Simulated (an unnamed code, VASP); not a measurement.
**One calculation of InSb, two programs**

```xyz
2
Lattice="0.0328 3.3123 3.3123 3.3123 0.0328 3.3123 3.3123 3.3123 0.0328" Properties=species:S:1:pos:R:3 pbc="T T T"
In    0.0051    0.0051    0.0051
Sb    1.6593    1.6593    1.6593
```

Change from the starting cell: shear_111 strain +1.5%.

Alike in both runs: task single point; functional HSE06; k mesh 4 × 4 × 4; occupations fermi-dirac, width 0.02 eV; no spin polarisation.

|  | VASP | unnamed code |
| --- | --- | --- |
| version | VASP 6.6.1 | unnamed code |
| potentials or method | VASP PAW PBE potentials, release 64 (In_d, Sb_d_GW) | plane waves, PAW |
| plane-wave cutoff (eV) | 400 | 420 |
| valence electrons in the cell | 28 | 28 |

```tsv
	VASP	unnamed code	unnamed code less VASP
rms of the force components (eV/Å)	0.011	0.011	-0.0006
```

Atom by atom the forces differ by 0.001 eV/Å (rms over components). The functional is the same, so the differences come from potentials, cutoffs and numerics. The unnamed code's warnings: stress exchange threshold loose, stress scf threshold loose.

Neither program's run includes spin-orbit coupling.

Cost of the runs:

|  | VASP | unnamed code |
| --- | --- | --- |
| wall time | not given | 77 s |
| run on | 1 core | 2 threads |
| processor | Intel Xeon Platinum 8375C (Ice Lake) | Arm Neoverse N1 |
| launch command | `mpirun -np 1 vasp_std > vasp.out` | `dft run input.yaml --threads 2 --pin off --max-ram 2211MiB --backend cpu --events-out ev --progress --plain --runs-dir out` |

Each run was timed once on a shared host, so it is rough. A run may also have computed things that aren't shown. The unnamed code was a development build. These times show the scale of the cost.
